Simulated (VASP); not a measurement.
Wanted: the native input for a VASP 6.6.1 run.

```yaml
Task: single point
Functional: PBE
Potentials_or_basis: VASP PAW PBE potentials, release 64 (Cu, O)
Cutoff: 520 eV
k_mesh: 16 × 16 × 10
Occupations: gaussian, width 0.15 eV
Spin: no spin polarisation
Dipole_correction: no
Further_INCAR_settings: ALGO = Fast; EDIFF = 1e-07; NBANDS = 25
```

The structure of CuO lies in POSCAR:

```
CuO
1.0
    2.0821496890     -2.0879424390      0.0000000000
    2.0821496890      2.0879424390      0.0000000000
    0.0000000000      0.0000000000      5.1512621043
Cu O
2 2
Direct
   -0.0000942192      0.4321733790      0.0000000000
    0.4999057808     -0.0678266210      0.5000000000
    0.5000000000      0.5000000000      0.2500000000
    0.5000000000      0.5000000000      0.7500000000
```

This cell differs from its parent crystal: all Cu atoms moved -0.200 Å, as atom 1 along Cartesian [1 1 0].

One way to write it, as run:

INCAR

```
PREC = Accurate ; ENCUT = 520
EDIFF = 1E-7 ; ISMEAR = 0
SIGMA = 0.15 ; LREAL = False
LASPH = True ; NELM = 60
ALGO = Fast ; ISIF = 2
LWAVE = False ; LCHARG = False
GGA = PE ; NBANDS = 25
```

KPOINTS

```
regular mesh
0
Gamma
  16 16 10
```

Potentials or basis: VASP PAW PBE potentials, release 64 (Cu, O).

The run is started by

```bash
$ cat potpaw_PBE.64/Cu/POTCAR potpaw_PBE.64/O/POTCAR > POTCAR
$ mpirun -np 1 vasp_std > vasp.out
```

Results of the run:

```
Pressure               : 3.6 GPa
Largest force          : 2.936 eV/Å
Band gap on the k mesh : zero (bands 17 and 18 overlap by 0.94 eV)
```

Caveat: the cell differs from its parent crystal (all Cu atoms moved -0.200 Å, as atom 1 along Cartesian [1 1 0]); the cell stands under pressure; semilocal functionals often make such compounds metallic where correlation or magnetic order opens a gap, which also shifts bond lengths; forces of over 1 eV/Å act on the atoms, so gaps and moduli don't describe the material at rest.

It took 24 min on 1 thread of Oxide Virtual Turin-like Processor, with other jobs on the host, peak memory 0.71 GiB.
